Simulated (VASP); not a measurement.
# Al4ZnO7 (a cell with a defect) in VASP: further runs

The runs below take Al4ZnO7 (a cell with a defect) through single point, with PBEsol.

Program: VASP 6.6.1. These are calculated values, not measurements. Logs are shortened: lines on timing, memory, paths and dates and some standing lists are left out, and cuts for length are marked.

**1. The cell of the first run**

The cell holds a defect, 12 atoms: a = 5.721 Å, b = 5.721 Å, c = 5.721 Å, α = 60.00°, β = 60.00°, γ = 60.00°.

**2. Single point, PBEsol**

File INCAR:

```
PREC = Accurate
ENCUT = 520
EDIFF = 1E-6
ISMEAR = -1
SIGMA = 0.05
LREAL = F
LASPH = T
NELM = 120
ALGO = Normal
ISIF = 2
LWAVE = F
LCHARG = T
GGA = PS
LELF = T
LVHAR = T
NBANDS = 45
GGA_COMPAT = F
```

File KPOINTS:

```
Automatic mesh
0
Gamma
  1 1 1
```

File POSCAR:

```
Al4ZnO7
1.0
    0.0000000000      4.0454030000      4.0454030000
    4.0454030000      0.0000000000      4.0454030000
    4.0454030000      4.0454030000      0.0000000000
Zn Al O
1 4 7
Direct
    0.8704660000      0.8747390000      0.8788590000
    0.5045200000      0.4942100000      0.5007050000
    0.5017660000      0.5060060000      0.9997520000
    0.4980340000      0.0059550000      0.4928910000
    0.0036020000      0.4923050000      0.4962610000
    0.2589520000      0.2600930000      0.7069910000
    0.2653770000      0.7148520000      0.2611390000
    0.7167990000      0.2633460000      0.2593940000
    0.7353580000      0.7390030000      0.2942300000
    0.7361380000      0.7350420000      0.7385730000
    0.7406490000      0.2922820000      0.7341890000
    0.2952580000      0.7374170000      0.7325550000
```

Potentials or basis: VASP PAW PBE potentials, release 64 (Zn, Al, O).

On the command line:

```sh
cat potpaw_PBE.64/Zn/POTCAR potpaw_PBE.64/Al/POTCAR potpaw_PBE.64/O/POTCAR > POTCAR
mpirun -np 1 vasp_gam > vasp.out
```

OUTCAR:

```text
PREC = Accurate
   ENCUT = 520
   EDIFF = 1E-6
   ISMEAR = -1
   LREAL = F
   LASPH = T
   NELM = 120
   ISIF = 2
   GGA = PS

 ion  position               nearest neighbor table
   1  0.870  0.875  0.879-  10 1.94   9 1.94  11 1.95  12 1.98
   2  0.505  0.494  0.501-  11 1.91   8 1.92  12 1.93   9 1.93   7 1.94   6 1.95   4 2.83   5 2.84
                             3 2.84   3 2.88   5 2.88   4 2.89
   3  0.502  0.506  1.000-  10 1.88   7 1.91  12 1.92   8 1.92  11 1.94   2 2.84   4 2.84   5 2.85
                             5 2.88   4 2.88   2 2.88
   4  0.498  0.006  0.493-   9 1.89   6 1.90  12 1.92   8 1.93  10 1.96   5 2.81   2 2.83   3 2.84
                             3 2.88   2 2.89   5 2.92
   5  0.004  0.492  0.496-  11 1.88   6 1.89   9 1.91   7 1.96  10 1.97   4 2.81   2 2.84   3 2.85
                             3 2.88   2 2.88   4 2.92
   6  0.259  0.260  0.707-   5 1.89   4 1.90   2 1.95
   7  0.265  0.715  0.261-   3 1.91   2 1.94   5 1.96
   8  0.717  0.263  0.259-   2 1.92   3 1.92   4 1.93
   9  0.735  0.739  0.294-   4 1.89   5 1.91   2 1.93   1 1.94
  10  0.736  0.735  0.739-   3 1.88   1 1.94   4 1.96   5 1.97
  11  0.741  0.292  0.734-   5 1.88   2 1.91   3 1.94   1 1.95
  12  0.295  0.737  0.733-   4 1.92   3 1.92   2 1.93   1 1.98

  LATTYP: Found a face centered cubic cell.
 ALAT       =     8.0908060000

  Lattice vectors:

 A1 = (   0.0000000000,   4.0454030000,   4.0454030000)
 A2 = (   4.0454030000,   0.0000000000,   4.0454030000)
 A3 = (   4.0454030000,   4.0454030000,   0.0000000000)

Analysis of symmetry for initial positions (statically):
[... 5 lines left out ...]
 face centered cubic supercell.

 Subroutine GETGRP returns: Found  1 space group operations
 (whereof  1 operations were pure point group operations)
 out of a pool of 48 trial point group operations.

The static configuration has the point symmetry C_1 .

Analysis of symmetry for dynamics (positions and initial velocities):
[... 5 lines left out ...]
 face centered cubic supercell.

 Subroutine GETGRP returns: Found  1 space group operations
 (whereof  1 operations were pure point group operations)
 out of a pool of 48 trial point group operations.

The dynamic configuration has the point symmetry C_1 .

 Subroutine INISYM returns: Found  1 space group operations
 (whereof  1 operations are pure point group operations),
 and found     1 'primitive' translations

[... 97 lines left out ...]
   ISYM   =      2    0-nonsym 1-usesym 2-fastsym
   POTIM  = 0.5000    time-step for ionic-motion
   TEBEG  =    0.0;   TEEND  =   0.0 temperature during run
   PSTRESS=    0.0 pullay stress
   NELECT =      66.0000    total number of electrons
   NUPDOWN=      -1.0000    fix difference up-down
   EMIN   =  10.00;   EMAX   =-10.00  energy-range for DOS
   EFERMI =   0.00;   METHOD = LEGACY
   ISMEAR =    -1;   SIGMA  =   0.05  broadening in eV -4-tet -1-fermi 0-gaus
   EFERMI_NEDOS =   21; number of points for ismear=-14 and -15
   IALGO  =     38    algorithm
   IMIX   =      4    mixing-type and parameters
     AMIX     =   0.40;   BMIX     =  1.00
     AMIX_MAG =   1.60;   BMIX_MAG =  1.00
  volume/ion in A,a.u.               =      11.03        74.46
  Fermi-wavevector in a.u.,A,eV,Ry     =   1.298029  2.452919 22.924170  1.684879
  Thomas-Fermi vector in A             =   2.429383
   LORBIT       =      0    0 simple, 1 ext, 2 COOP (PROOUT), +10 PAW based schemes
   GGA     = PS    functional components
   LHFCALC =     F    Hartree Fock is set to
   AEXX    =    0.0000 exact exchange contribution
   IVDW    =     0    specifies the selected vdW correction
   LEPSILON=     F    determine dielectric tensor
   LRPA    =     F    only Hartree local field effects (RPA)
 non-spin polarized calculation
  energy-cutoff  :      520.00
  volume of cell :      132.41
 maximum number of plane-waves:      1764
 NGX is ok and might be reduce to    42
   NGX = 21   NGY = 21   NGZ = 21

 number of electron      65.9999999 magnetization

 Free energy of the ion-electron system (eV)
  ---------------------------------------------------
  ext. energy  EPLUGINS =         0.00000000
  ---------------------------------------------------
  free energy    TOTEN  =       -77.53604325 eV

  energy without entropy =      -77.45581037  energy(sigma->0) =      -77.49592681

 E-fermi :   3.8388     XC(G=0): -10.4824

 val. band max:        3.7125886469   @ k =   0.0000   0.0000   0.0000
 cond. band min:       3.9398040420   @ k =   0.0000   0.0000   0.0000
 fundamental gap:      0.2272153951
 Fermi energy:         3.8387736560

 k-point     1 :       0.0000    0.0000    0.0000
  band No.  band energies     occupation
      1     -15.3909      2.00000
      2     -13.7832      2.00000
      3     -13.6505      2.00000
      4     -13.5292      2.00000
      5     -12.8760      2.00000
      6     -12.5744      2.00000
[... 37 lines left out ...]
     44      13.2654      0.00000
     45      14.2440      0.00000

------------------------ aborting loop because EDIFF is reached ----------------------------------------

  FORCE on cell =-STRESS in cart. coord.  units (eV):
  Direction    XX          YY          ZZ          XY          YZ          ZX
  --------------------------------------------------------------------------------------
  -------------------------------------------------------------------------------------
  Total       -0.0404887     -0.0303047     -0.0047901     -2.4969724     -2.9808329     -3.0107945
  in kB       -0.4899238     -0.3666950     -0.0579615    -30.2140505    -36.0688950    -36.4314384
  external PRESSURE =      -0.3048601 kB  Pullay stress =       0.0000000 kB

 VOLUME and BASIS-vectors are now :
 -----------------------------------------------------------------------------
  energy-cutoff  :      520.00
  volume of cell :      132.41
      direct lattice vectors                 reciprocal lattice vectors
     0.000000000  4.045403000  4.045403000    -0.123597080  0.123597080  0.123597080
     4.045403000  0.000000000  4.045403000     0.123597080 -0.123597080  0.123597080
     4.045403000  4.045403000  0.000000000     0.123597080  0.123597080 -0.123597080

 POSITION                                       TOTAL-FORCE (eV/Angst)
 -----------------------------------------------------------------------------------
      7.09401      7.07672      7.06006        -0.432628     -0.041581      0.049099
      4.02483      4.06654      4.04027        -0.382011     -1.008267     -0.676422
      6.09140      6.07425      4.07684         0.461184      0.443047      3.551696
      2.01803      4.00869      2.03884         0.407429      3.982394      0.416610
      3.99915      2.02215      2.00614         4.102305      0.560157      0.960880
      3.91224      3.90763      2.09975        -2.256599     -2.080166      0.721411
      3.94828      2.12997      3.96542        -2.246314      0.600466     -2.349514
      2.11469      3.94909      3.96508         0.692344     -2.119507     -2.283860
      4.17984      4.16510      5.96438         0.014125      0.190023      0.057257
      5.96137      5.96580      5.95152        -0.556446     -0.620747     -0.375057
      4.15249      5.96631      4.17862         0.081078     -0.098811      0.006048
      5.94663      4.15792      4.17759         0.115532      0.192992     -0.078149
 -----------------------------------------------------------------------------------
    total drift:                                0.000481      0.000609     -0.000039

  FREE ENERGIE OF THE ION-ELECTRON SYSTEM (eV)
  ---------------------------------------------------
  free  energy   TOTEN  =       -77.5360432508 eV

  energy  without entropy=      -77.4558103670  energy(sigma->0) =      -77.49592681
```

stdout:

```text
POSCAR found type information on POSCAR ZnAlO
 POSCAR found :  3 types and      12 ions
 scaLAPACK will be used
 -----------------------------------------------------------------------------
|                                                                             |
|                                                                             |
|     You enforced a specific xc type in the INCAR file but a different       |
|     I HOPE YOU KNOW WHAT YOU ARE DOING!                                     |
|                                                                             |
 -----------------------------------------------------------------------------

 LDA part: xc-table for (Slater+PW92), standard interpolation
 POSCAR, INCAR and KPOINTS ok, starting setup
 FFT: planning ... GRIDC
 FFT: planning ... GRID_SOFT
 FFT: planning ... GRID
 WAVECAR not read
 entering main loop
```

Wall time 11 s (1 thread of AMD EPYC 9R45 (Zen 5), shared host); peak memory 0.27 GiB.

What came out:

```
Free energy            : -77.5360 eV
Pressure               : 0.0 GPa
Largest force          : 4.250 eV/Å
Band gap on the k mesh : 0.23 eV
```

Forces in eV/Å, atoms in the order of the input:
```
Zn  -0.433 -0.042  0.049
Al  -0.382 -1.008 -0.676
Al   0.461  0.443  3.552
Al   0.407  3.982  0.417
Al   4.102  0.560  0.961
O   -2.257 -2.080  0.721
O   -2.246  0.600 -2.350
O    0.692 -2.120 -2.284
O    0.014  0.190  0.057
O   -0.556 -0.621 -0.375
O    0.081 -0.099  0.006
O    0.116  0.193 -0.078
```

Caveat: the k points lie up to 1.35 Å⁻¹ apart; the PAW data sets were made with another functional, which shifts forces and pressure a little.

**3. Single point, PBEsol**

File INCAR:

```
SYSTEM = Al4ZnO7
PREC = Accurate
ENCUT = 520
EDIFF = 1E-6
ISMEAR = -1
SIGMA = 0.05
LREAL = .FALSE.
LASPH = .TRUE.
NELM = 120
ALGO = Normal
ISIF = 2
LWAVE = .FALSE.
LCHARG = .FALSE.
GGA = PS
NBANDS = 45
GGA_COMPAT = .FALSE.
```

File KPOINTS:

```
Automatic mesh
0
Gamma
  2 2 2
  0.5 0.5 0.5
```

POSCAR is that of step 2.

Potentials or basis: VASP PAW PBE potentials, release 64 (Zn, Al, O).

On the command line:

```sh
cat potpaw_PBE.64/Zn/POTCAR potpaw_PBE.64/Al/POTCAR potpaw_PBE.64/O/POTCAR > POTCAR
mpirun -np 1 vasp_std > vasp.out
```

Run time: 84 s. Hardware: 1 thread of AMD EPYC 9R45 (Zen 5), shared host; peak memory 0.32 GiB.

Results (log left out):

```
Free energy            : -83.4537 eV
Pressure               : -4.7 GPa
Largest force          : 4.967 eV/Å
Band gap on the k mesh : 0.70 eV
```

Forces in eV/Å, atoms in the order of the input:
```
Zn  -0.576 -0.168 -0.075
Al  -0.572 -1.281 -0.893
Al   0.851  0.772  4.103
Al   0.733  4.635  0.720
Al   4.705  0.828  1.357
O   -1.780 -1.534 -0.068
O   -1.830 -0.284 -1.990
O   -0.247 -1.725 -1.865
O   -0.536 -0.233 -0.216
O   -0.380 -0.415  0.034
O   -0.225 -0.353 -0.530
O   -0.143 -0.243 -0.576
```

Stress tensor (GPa, compression positive):
```
-4.85 -3.80 -4.08
-3.80 -4.82 -4.19
-4.08 -4.19 -4.39
```

Levels at points of the mesh, in eV from the valence-band top:
```csv
k point,band 30,band 31,band 32,band 33,band 34,band 35,band 36,band 37
"(0.25, 0.25, 0.25)",-1.00,-0.93,-0.07,0.00,0.71,5.62,6.76,6.86
```

Caveat: the k points lie up to 0.67 Å⁻¹ apart; the PAW data sets were made with another functional, which shifts forces and pressure a little.
